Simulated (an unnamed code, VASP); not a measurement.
## One calculation of Ta4H3, two programs

```
Ta H
1.0
    -2.77755    2.77755    2.77755
     2.77755   -2.77755    2.77755
     2.77755    2.77755   -2.77755
Ta H
4 3
Cartesian
  1.3888 1.3888 1.3888
  1.3888 1.3888 -1.3888
  1.3888 -1.3888 1.3888
  -1.3888 1.3888 1.3888
  2.7776 0.0000 0.0000
  0.0000 2.7776 0.0000
  0.0000 0.0000 2.7776
```

Alike in both runs: functional PBE; k mesh 4 × 4 × 4; occupations gaussian, width 0.2 eV; no spin polarisation.

The unnamed code relaxed the structure, and its values are those at the end. VASP's run is a single point on that final structure, the one shown.

|  | VASP | unnamed code |
| --- | --- | --- |
| version | VASP 6.6.1 | unnamed code |
| potentials or method | VASP PAW PBE potentials, release 64 (Ta_pv, H) | scalar-relativistic, plane waves, PAW |
| plane-wave cutoff (eV) | 500 | 420 |
| valence electrons in the cell | 47 | 55 |

|  | VASP | unnamed code | unnamed code less VASP |
| --- | --- | --- | --- |
| gap on the k mesh at the Fermi level (eV) | none | none | - |
| pressure (GPa) | 0.4 | 0.4 | -0.07 |

A gap of «none» marks a metal or a gap that the smearing closes. With one functional, cell and mesh, what is left measures potentials, basis and numerics. VASP's potentials hold 47 valence electrons a cell and the unnamed code's 55, so a difference there can come from the potentials and not from the codes.

The k mesh is coarse, so the values compare programs but aren't converged. Neither program's run includes spin-orbit coupling.

Run times:

- unnamed code: 5.8 s of wall time on 1 thread of an Intel Xeon Platinum 8488C (Sapphire Rapids), started by `dft run input.yaml --threads 1 --pin off --max-ram 2560MiB --backend cpu --events-out ev --progress --plain --runs-dir out`.

Each run was timed once on a shared host, so it is rough. The unnamed code's time covers its whole relaxation, of 4 steps. The unnamed code was a development build.
